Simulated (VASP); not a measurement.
# KZnCl3: single point with PBE-based screened hybrid with 10 % exact exchange

Crystal: KZnCl3.

```
K Zn Cl
1.0
     4.90012    0.00000    0.00000
     0.00000    4.90012    0.00000
     0.00000    0.00000    4.90012
K Zn Cl
1 1 3
Direct
  0.00000 0.00000 0.00000
  0.50000 0.50000 0.50000
  0.50000 0.50000 0.00000
  0.50000 0.00000 0.50000
  0.00000 0.50000 0.50000
```

| Quantity | Value |
| --- | --- |
| Program | VASP 6.6.1 |
| Task | single point |
| Functional | PBE-based screened hybrid with 10 % exact exchange |
| Potentials or basis | VASP PAW PBE potentials, release 64 (K_sv, Zn, Cl) |
| Cutoff | 400 eV |
| k mesh | 2 × 2 × 2 |
| Occupations | gaussian, width 0.01 eV |
| Spin | no spin polarisation |
| Dipole correction | no |
| Grid for exact exchange (PRECFOCK) | Normal |
| Share of exact exchange | 0.1 |
| Further INCAR settings | ALGO = Normal; EDIFF = 1e-06; NBANDS = 29 |
| Screening parameter | 0.1 1/Å |

```yaml
Pressure: 1.3 GPa
Band_gap_on_the_k_mesh: 2.33 eV (least direct gap 2.83 eV)
```

Levels at points of the mesh, in eV from the valence-band top:
```
           k point  band 18  band 19  band 20  band 21  band 22  band 23  band 24  band 25
(0.00, 0.00, 0.00)    -0.84    -0.50    -0.50    -0.50     2.33     6.26     7.79     7.79
(0.50, 0.00, 0.00)    -1.11    -1.10    -0.68    -0.68     5.34     8.24     8.47     9.34
(0.50, 0.50, 0.00)    -1.17    -1.17    -0.05    -0.02     7.39     8.31     8.31     9.35
(0.50, 0.50, 0.50)    -0.04     0.00     0.00     0.00     7.15     7.15     7.15     7.46
```

Wall time 110 s on 1 thread of Intel Xeon 8481C, with other jobs on the host, peak memory 0.3 GiB.

Caveat: the k points lie up to 0.64 Å⁻¹ apart; the PAW data sets were made with another functional, which shifts forces and pressure a little. A k mesh can miss the band edges.
